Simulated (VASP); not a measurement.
Set up this calculation in VASP 6.6.1, as the native input.

* Task: single point
* Functional: PBE
* Potentials or basis: VASP PAW PBE potentials, release 64 (In_d, P)
* Cutoff: 520 eV
* k mesh: 4 × 4 × 4
* Occupations: gaussian, width 0.1 eV
* Spin: no spin polarisation
* Dipole correction: no
* Further INCAR settings: ALGO = Normal; EDIFF = 1e-07; NBANDS = 22

The structure of InP3 lies in POSCAR:

```
InP3
1.0
    4.0533934700      0.0000000000      0.0000000000
    0.0000000000      4.0533934700      0.0000000000
    0.0000000000      0.0000000000      6.1194569400
In P
1 3
Direct
    0.0000000000      0.0000000000      0.5000000000
    0.5000000000      0.0000000000      0.0000000000
    0.0000000000      0.5000000000      0.0000000000
    0.0000000000      0.0000000000      0.0000000000
```

These files were run (other wordings do the same):

INCAR

```
SYSTEM = InP3
PREC = Accurate
ENCUT = 520
EDIFF = 1E-7
ISMEAR = 0
SIGMA = 0.1
LREAL = .False.
LASPH = .True.
NELM = 60
ALGO = Normal
ISIF = 2
LWAVE = .False.
LCHARG = .True.
GGA = PE
LELF = .True.
LVHAR = .True.
NBANDS = 22
```

KPOINTS

```
Automatic mesh
0
Gamma
  4 4 4
  0 0 0
```

Potentials or basis: VASP PAW PBE potentials, release 64 (In_d, P).

Launch:

```sh
$ cat potpaw_PBE.64/In_d/POTCAR potpaw_PBE.64/P/POTCAR > POTCAR
$ mpirun -np 1 vasp_std > vasp.out
```

It gave:

| Item | Value |
| --- | --- |
| Pressure | 12.5 GPa |
| Band gap on the k mesh | zero (band 14 reaches 5.93 eV, above the bottom of band 15 at 4.29 eV) |

Caveat: the k points lie up to 0.39 Å⁻¹ apart; spin-orbit coupling is left out, which moves the levels of the heavy elements.

It took 87 s on 1 thread of AMD EPYC 7R13, on a shared host, peak memory 0.17 GiB.
